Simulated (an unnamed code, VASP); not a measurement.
TiO3 in VASP and in the unnamed code

File INCAR:

```
SYSTEM = TiO3
  PREC = Accurate
  ENCUT = 600
  EDIFF = 1E-7
  ISMEAR = 0
  SIGMA = 0.1
  LREAL = .FALSE.
  LASPH = .TRUE.
  NELM = 100
  ALGO = Normal
  ISIF = 3
  LWAVE = .FALSE.
  LCHARG = .FALSE.
  GGA = PE
  IBRION = 2
  NSW = 90
  EDIFFG = -0.04
```

KPOINTS

```
regular mesh
0
G
  4 4 4
  0 0 0
```

The input POSCAR:

```
TiO3
1.0
    3.7776230927      0.0000000000      0.0000000000
    0.0000000000      4.6989731565      0.0000000000
    0.0000000000      0.0000000000      3.9752434591
Ti O
2 6
Direct
    0.0000000000      0.0000000000      0.6700000000
    0.5000000000      0.5000000000      0.3300000000
    0.0000000000      0.2500000000      0.1670000000
    0.0000000000      0.7500000000      0.1670000000
    0.5000000000      0.7500000000      0.8330000000
    0.5000000000      0.2500000000      0.8330000000
    0.5000000000      0.0000000000      0.3300000000
    0.0000000000      0.5000000000      0.6700000000
```

Input for the unnamed code:

```yaml
crystal:
  lattice:
    - [3.7776230927, 0.0, 0.0]
    - [0.0, 4.6989731565, 0.0]
    - [0.0, 0.0, 3.9752434591]
  atoms:
    - { symbol: Ti, position: [0.0, 0.0, 0.67] }
    - { symbol: Ti, position: [0.5, 0.5, 0.33] }
    - { symbol: O, position: [0.0, 0.25, 0.167] }
    - { symbol: O, position: [0.0, 0.75, 0.167] }
    - { symbol: O, position: [0.5, 0.75, 0.833] }
    - { symbol: O, position: [0.5, 0.25, 0.833] }
    - { symbol: O, position: [0.5, 0.0, 0.33] }
    - { symbol: O, position: [0.0, 0.5, 0.67] }
basis:
  ecutwfc: 420
kpoints:
  mp_grid: { grid: [4, 4, 4] }
hamiltonian:
  xc: pbe
scf:
  occupations: { method: gaussian, width: 0.1 }
  lower_state_search: "off"
output:
  forces: true
  stress: true
  eigenvalues: true
relax:
  adjacent_minimum: "off"
  f_tol: 0.04
  max_steps: 70
  cell: { stress_tol: 0.4 }
```

Alike in both runs: task relaxation of cell and atoms; functional PBE; k mesh 4 × 4 × 4; occupations gaussian, width 0.1 eV; no spin polarisation.

|  | VASP | unnamed code |
| --- | --- | --- |
| version | VASP 6.6.1 | unnamed code |
| potentials or method | VASP PAW PBE potentials, release 64 (Ti_sv, O) | scalar-relativistic, plane waves, PAW |
| plane-wave cutoff (eV) | 600 | 420 |
| valence electrons in the cell | 60 | 60 |

```tsv
	VASP	unnamed code	unnamed code less VASP
gap on the k mesh at the Fermi level, each at its own relaxed structure (eV)	1.15	2.38	+1.237
relaxed volume (Å³/atom)	8.52	11.36	+2.839
relaxed length of the cell vector where the two differ most in proportion (Å)	5.120	7.680	+2.5596
```

One of these differences is far larger than is usual between the two programs; its cause wasn't traced.

Run times:

|  | VASP | unnamed code |
| --- | --- | --- |
| wall time | not given | 257 s |
| run on | 1 core | 1 thread |
| processor | AMD EPYC 7R13 (Zen 3) | Arm Neoverse V2 |
| launch command | `mpirun -np 1 vasp_std > vasp.out` | `dft run input.yaml --threads 1 --pin off --max-ram 2560MiB --backend cpu --events-out ev --progress --plain --runs-dir out` |

Each time is that of a single run on a shared host, so it is rough. The unnamed code's time covers its whole relaxation, of 52 steps. The unnamed code was a development build. These times show the scale of the cost.
